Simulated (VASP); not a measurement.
Write the native input for VASP 6.6.1 that does the following.

* Task: single point
* Functional: HSE06
* Potentials or basis: VASP PAW PBE potentials, release 64 (Ni)
* Cutoff: 520 eV
* k mesh: 6 × 6 × 6
* Occupations: fermi-dirac, width 0.1 eV
* Spin: no spin polarisation
* Dipole correction: no
* Grid for exact exchange (PRECFOCK): Normal
* Further INCAR settings: ALGO = Normal; EDIFF = 1e-07; NBANDS = 11
* Share of exact exchange: 0.25
* Screening parameter: 0.2079 1/Å

Ni:

```
Ni
1.0
     0.00000    1.74322    1.74322
     1.74322    0.00000    1.74322
     1.74322    1.74322    0.00000
Ni
1
Direct
  0.00000 0.00000 0.00000
```

These files were run (other wordings do the same):

POSCAR

```
Ni
1.0
    0.0000000000      1.7432211216      1.7432211216
    1.7432211216      0.0000000000      1.7432211216
    1.7432211216      1.7432211216      0.0000000000
Ni
1
Direct
    0.0000000000      0.0000000000      0.0000000000
```

INCAR.step1

```
PREC = Accurate
ENCUT = 520
EDIFF = 1E-5
ISMEAR = -1
SIGMA = 0.1
LREAL = F
LASPH = T
NELM = 80
ALGO = Normal
ISIF = 2
LWAVE = T
LCHARG = F
NBANDS = 11
GGA = PE
```

INCAR.step2

```
PREC = Accurate
ENCUT = 520
EDIFF = 1E-7
ISMEAR = -1
SIGMA = 0.1
LREAL = F
LASPH = T
NELM = 80
ALGO = Normal
ISIF = 2
LWAVE = F
LCHARG = F
GGA = PE
LHFCALC = T
HFSCREEN = 0.2079
PRECFOCK = Normal
NBANDS = 11
ISTART = 1
```

KPOINTS

```
Automatic mesh
0
Gamma
  6 6 6
```

Potentials or basis: VASP PAW PBE potentials, release 64 (Ni).

Launch:

```console
$ cat potpaw_PBE.64/Ni/POTCAR > POTCAR
$ cp INCAR.step1 INCAR
$ mpirun -np 1 vasp_std > vasp.out
$ cp INCAR.step2 INCAR
$ mpirun -np 1 vasp_std > vasp.out
```

Results of the run:

```json
{
 "Pressure": "-2.3 GPa",
 "Band gap on the k mesh": "zero (bands 5 and 6 overlap by 2.12 eV)"
}
```

Caveat: the k points lie up to 0.52 Å⁻¹ apart, too coarse for converged energies and pressures of a metal; the PAW data sets were made with another functional, which shifts forces and pressure a little; the run has no spin polarisation.

It took 5.2 min on 1 thread of AMD EPYC 7R13 Processor (Zen 3), with other jobs on the host, peak memory 0.19 GiB.
